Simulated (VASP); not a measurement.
Wanted: the native input for a VASP 6.6.1 run.

| Item | Value |
| --- | --- |
| Task | single point |
| Functional | PBE |
| Potentials or basis | VASP PAW PBE potentials, release 64 (K_sv, Re, Se) |
| Cutoff | 520 eV |
| k mesh | 8 × 8 × 8 |
| Occupations | fermi-dirac, width 0.05 eV |
| Spin | no spin polarisation |
| Dipole correction | no |
| Further INCAR settings | ALGO = Normal; EDIFF = 1e-07; NBANDS = 22 |

The structure of KReSe2 lies in POSCAR:

```
KReSe2
1.0
    1.9905365040      1.1492367872      7.2264070883
   -1.9905365040      1.1492367872      7.2264070883
    0.0000000000     -2.2984735745      7.2264070883
K Re Se
1 1 2
Direct
    0.5000000000      0.5000000000      0.5000000000
    0.0000000000      0.0000000000      0.0000000000
    0.2667000000      0.2667000000      0.2667000000
    0.7333000000      0.7333000000      0.7333000000
```

The input as run:

INCAR

```
PREC = Accurate ; ENCUT = 520
EDIFF = 1E-7 ; ISMEAR = -1
SIGMA = 0.05 ; LREAL = F
LASPH = T ; NELM = 100
ALGO = Normal ; ISIF = 2
LWAVE = F ; LCHARG = F
GGA = PE ; NBANDS = 22
```

KPOINTS

```
regular mesh
0
Gamma
  8 8 8
```

Potentials or basis: VASP PAW PBE potentials, release 64 (K_sv, Re, Se).

Command:

```sh
$ cat potpaw_PBE.64/K_sv/POTCAR potpaw_PBE.64/Re/POTCAR potpaw_PBE.64/Se/POTCAR > POTCAR
$ mpirun -np 1 vasp_std > vasp.out
```

Results of the run:

```yaml
Pressure: -6.9 GPa
Largest_force: 1.995 eV/Å
Band_gap_on_the_k_mesh: zero (bands 14 and 15 overlap by 0.55 eV)
```

Caveat: the cell stands under tension; spin-orbit coupling is left out, which moves the levels of the heavy elements; forces of over 1 eV/Å act on the atoms, so gaps and moduli don't describe the material at rest.

Wall time 15 min on 1 thread of Intel Xeon 8259CL, with other jobs on the host, peak memory 0.51 GiB.
